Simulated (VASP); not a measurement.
Here is a VASP 6.6.1 calculation.

Contents of INCAR:

```
SYSTEM = CoO
ALGO = Normal
EDIFF = 1E-6
ENCUT = 600
GGA = PE
GGA_COMPAT = .FALSE.
ISIF = 2
ISMEAR = -1
ISPIN = 2
LASPH = .TRUE.
LCHARG = .FALSE.
LDAU = .TRUE.
LDAUJ = 0 0
LDAUL = 2 -1
LDAUPRINT = 1
LDAUTYPE = 2
LDAUU = 6 0
LMAXMIX = 4
LORBIT = 11
LREAL = .FALSE.
LWAVE = .FALSE.
MAGMOM = 0.91 -0.92 0 0
NBANDS = 27
NELM = 200
PREC = Accurate
SIGMA = 0.1
```

Contents of KPOINTS:

```
k-points
0
G
  2 2 2
  0 0 0
```

File POSCAR:

```
CoO
1.0
    4.2600000000      2.1300000000      2.1300000000
    2.1300000000      4.2600000000      2.1300000000
    2.1300000000      2.1300000000      4.2600000000
Co O
2 2
Direct
    0.0076429600      0.0068835500      0.0045940700
    0.5028217300      0.5027714100      0.4945857400
    0.2543669500      0.2469978100      0.2541413500
    0.7421799100      0.7446618400      0.7465167700
```

Potentials or basis: VASP PAW PBE potentials, release 64 (Co, O).

Launch:

```console
$ cat potpaw_PBE.64/Co/POTCAR potpaw_PBE.64/O/POTCAR > POTCAR
$ mpirun -np 1 vasp_std > vasp.out
```

Q: Predict the band gap on the k mesh.

A: 2.67 eV.

Q: What does it give for the site moments?

A: Co +2.75, -2.75; O -0.01, +0.02 μB.

Forces on the atoms (eV/Å):
```
Co  -0.952 -0.816 -0.850
Co   0.333  0.298  0.446
O   -0.330 -0.233 -0.385
O    0.949  0.752  0.789
```

Caveat: the k points lie up to 1.22 Å⁻¹ apart; forces of over 1 eV/Å act on the atoms, so gaps and moduli don't describe the material at rest. The state reached can hang on the start; a lower one may exist.

Time and hardware: the PBE+U single point behind this (4 atoms in its input) took 3.2 min of wall time on one MPI rank of Intel Xeon (Emerald Rapids). The host was shared, so the time is rough.
